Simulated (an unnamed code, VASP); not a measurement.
Two plane-wave programs on WS2Cl

INCAR

```
ALGO = Normal
DIPOL = 0.5 0.5 0.353
EDIFF = 1E-6
ENCUT = 400
GGA = PE
GGA_COMPAT = F
IDIPOL = 3
ISIF = 2
ISMEAR = 0
ISPIN = 2
IVDW = 12
LASPH = T
LCHARG = F
LDIPOL = T
LMAXMIX = 4
LORBIT = 11
LREAL = F
LWAVE = F
MAGMOM = 0 0 0 1
NBANDS = 28
NELM = 200
NELMDL = -8
PREC = Accurate
SIGMA = 0.1
```

Contents of KPOINTS:

```
k-points
0
Gamma
  9 9 1
```

The input POSCAR:

```
WS2Cl
1.0
    3.1686761383      0.0000000000      0.0000000000
   -1.5843380691      2.7441540321      0.0000000000
    0.0000000000      0.0000000000     18.6857339950
W S Cl
1 2 1
Direct
    0.0000000000      0.0000000000      0.2993121383
    0.3333333333      0.6666666667      0.3845572241
    0.6666666667      0.3333333333      0.2140670525
    0.5000000000      1.3333333333      0.5123888623
```

Input for the unnamed code:

```yaml
crystal:
  lattice:
    - [3.1686761383, 0.0, 0.0]
    - [-1.5843380691, 2.7441540321, 0.0]
    - [0.0, 0.0, 18.685733995]
  atoms:
    - { symbol: W, position: [0.0, 0.0, 0.2993121383] }
    - { symbol: S, position: [0.3333333333, 0.6666666667, 0.3845572241] }
    - { symbol: S, position: [0.6666666667, 0.3333333333, 0.2140670525] }
    - { symbol: Cl, position: [0.5, 1.3333333333, 0.5123888623], spin: 1.0 }
basis:
  ecutrho_ratio: 8
kpoints:
  mp_grid: { grid: [9, 9, 1] }
hamiltonian:
  xc: pbe
  pseudopotentials: { kind: paw, paw: { folder: soft_1 } }
  dispersion: d3bj
scf:
  occupations: { method: gaussian, width: 0.005 }
output:
  forces: true
  eigenvalues: true
magnetization:
  spin_polarized: true
efield:
  axis: 3
  dipole_correction: true
  ramp_width: 0.04
```

Alike in both runs: task single point; functional PBE; dispersion D3(BJ); k mesh 9 × 9 × 1; collinear spin.

|  | VASP | unnamed code |
| --- | --- | --- |
| version | VASP 6.6.1 | unnamed code |
| potentials or method | VASP PAW PBE potentials, release 64 (W_sv, S, Cl) | scalar-relativistic, plane waves, PAW |
| plane-wave cutoff (eV) | 400 | 420 |
| occupations | gaussian, width 0.1 eV | gaussian, width 0.005 eV |
| valence electrons in the cell | 33 | 33 |

|  | VASP | unnamed code | unnamed code less VASP |
| --- | --- | --- | --- |
| gap on the k mesh at the Fermi level (eV) | none | none | - |
| rms of the force components (eV/Å) | 0.092 | 0.103 | +0.0107 |
| net moment per atom (μB) | 0.00 | 0.13 | +0.129 |
| size of the moment on the site where the two differ most (μB) | 0.00 | 0.40 | +0.404 |

The net moments are unlike, so the other rows may belong to different states. Site moments also hang on the region over which each program counts them. Atom by atom the forces differ by 0.023 eV/Å (rms over components). A gap of «none» marks a metal or a gap that the smearing closes.

Neither program's run includes spin-orbit coupling.

Run times:

- unnamed code: 20 s of wall time on 1 thread of an Intel Xeon 6975P-C (Granite Rapids), started by `dft run input.yaml --threads 1 --pin off --max-ram 3072MiB --backend cpu --events-out ev --progress --plain --runs-dir out`.

Each run was timed once on a shared host, so it is rough. A run may also have computed things that aren't shown. The unnamed code was a development build.
